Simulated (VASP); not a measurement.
Runs of VASP 6.6.1 on Fe. The structure is that of space group P6_3/mmc (No. 194), or close to it. The cells are those of the table. 

```tsv
task	cell	gap on the mesh (eV)	pressure (GPa)
electric field gradients	a = 2.466, b = 2.466, c = 3.892 Å, angles 90.0, 90.0, 120.0°, 2 atoms	none	(a)
electric field gradients	a = 2.434, b = 2.434, c = 3.842 Å, angles 90.0, 90.0, 120.0°, 2 atoms	none	-1.6
electric field gradients	a = 2.385, b = 2.385, c = 3.764 Å, angles 90.0, 90.0, 120.0°, 2 atoms	none	20.6
single point	a = 2.385, b = 2.385, c = 3.764 Å, angles 90.0, 90.0, 120.0°, 2 atoms	none	20.7
```

Alike in all rows: level PBEsol; potentials or basis VASP PAW PBE potentials, release 64 (Fe); no spin polarisation; k mesh 17 × 17 × 10; cutoff (eV) 520; smearing fermi-dirac 0.08 eV.

Question: Estimate the missing entries.

Answer: (a) -12.9.

Caveats: the PAW data sets were made with another functional, which shifts forces and pressure a little; the run has no spin polarisation.

A gap of «none» marks levels without a gap at the run's occupations.

Timing: 4 timed runs behind this (inputs of 2 atoms) needed 26 to 45 s of wall time each, on one MPI rank of AMD EPYC 9R14 (Zen 4) or Intel Xeon Platinum 8124M (Skylake/Cascade Lake). Of these: PBEsol single point, 26 s. Launch command: `mpirun -np 1 vasp_std > vasp.out`. The hosts were shared, so the times are rough.
